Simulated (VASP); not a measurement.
BAs, 12 atoms in the cell. The cell holds a slab with vacuum, 12 atoms: a = 3.382 Å, b = 4.782 Å, c = 22.454 Å, α = 90.00°, β = 90.00°, γ = 90.00°. 

| Property | Result |
| --- | --- |
| Program | VASP 6.6.1 |
| Task | single point |
| Functional | r2SCAN |
| Potentials or basis | VASP PAW PBE potentials, release 64 (B, As) |
| Cutoff | 460 eV |
| k mesh | 8 × 6 × 1 |
| Occupations | gaussian, width 0.03 eV |
| Spin | no spin polarisation |
| Dipole correction | yes |
| Further INCAR settings | ALGO = Normal; EDIFF = 1e-06; NBANDS = 36 |

Potentials or basis: VASP PAW PBE potentials, release 64 (B, As).

Launch:

```console
$ cat potpaw_PBE.64/B/POTCAR potpaw_PBE.64/As/POTCAR > POTCAR
$ cp INCAR.step1 INCAR
$ mpirun -np 1 vasp_std > vasp.out
$ cp INCAR.step2 INCAR
$ mpirun -np 1 vasp_std > vasp.out
```

Hardware: 1 thread of Oxide Virtual Turin-like Processor (shared host).

Problem. Estimate the wall time of this run.

Solution. Run time: 28 min on 1 thread of Oxide Virtual Turin-like Processor, on a shared host, peak memory 0.47 GiB. Counts: k points 20.
